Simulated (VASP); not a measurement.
Wanted: the native input for a VASP 6.6.1 run.

```yaml
Task: single point
Functional: PBE
Potentials_or_basis: VASP PAW PBE potentials, release 64 (Si, C)
Cutoff: 600 eV
k_mesh: 6 × 6 × 4
Occupations: gaussian, width 0.1 eV
Spin: collinear spin
Starting_moments: "[0.0, 0.0, 1.0] μB"
Dipole_correction: no
Further_INCAR_settings: ALGO = Normal; EDIFF = 1e-06; NBANDS = 17
```

The structure of Si2C lies in POSCAR:

```
Si2C
1.0
    2.9954164100      0.0000000000      0.0000000000
   -1.4977082000      2.5941067000      0.0000000000
    0.0000000000      0.0000000000      4.5012225700
Si C
2 1
Direct
    0.6666666700      0.3333333300      0.2467073100
    0.3333333300      0.6666666700      0.7532926900
    0.0000000000      0.0000000000      0.5000000000
```

The cell was generated, and may not be a known phase.

The input as run:

INCAR

```
  ALGO = Normal
  EDIFF = 1E-6
  ENCUT = 600
  GGA = PE
  GGA_COMPAT = False
  ISIF = 2
  ISMEAR = 0
  ISPIN = 2
  LASPH = True
  LCHARG = False
  LORBIT = 11
  LREAL = False
  LWAVE = False
  MAGMOM = 0 0 1
  NBANDS = 17
  NELM = 200
  PREC = Accurate
  SIGMA = 0.1
```

KPOINTS

```
k-points
0
Gamma
  6 6 4
```

Potentials or basis: VASP PAW PBE potentials, release 64 (Si, C).

Launch:

```sh
$ cat potpaw_PBE.64/Si/POTCAR potpaw_PBE.64/C/POTCAR > POTCAR
$ mpirun -np 1 vasp_std > vasp.out
```

It gave:

```
Pressure                                              : -3.4 GPa
Largest force                                         : 1.470 eV/Å
Band gap on the k mesh                                : zero (filled and empty bands overlap)
Net moment                                            : 0.00 μB per cell
Valence electrons inside the program's atomic spheres : Si 1.53; C 2.41
```

Caveat: the k points lie up to 0.40 Å⁻¹ apart, too coarse for converged energies and pressures of a metal; forces of over 1 eV/Å act on the atoms, so gaps and moduli don't describe the material at rest.

It took 30 s on 1 thread of Intel Xeon 8481C, on a shared host, peak memory 0.17 GiB.
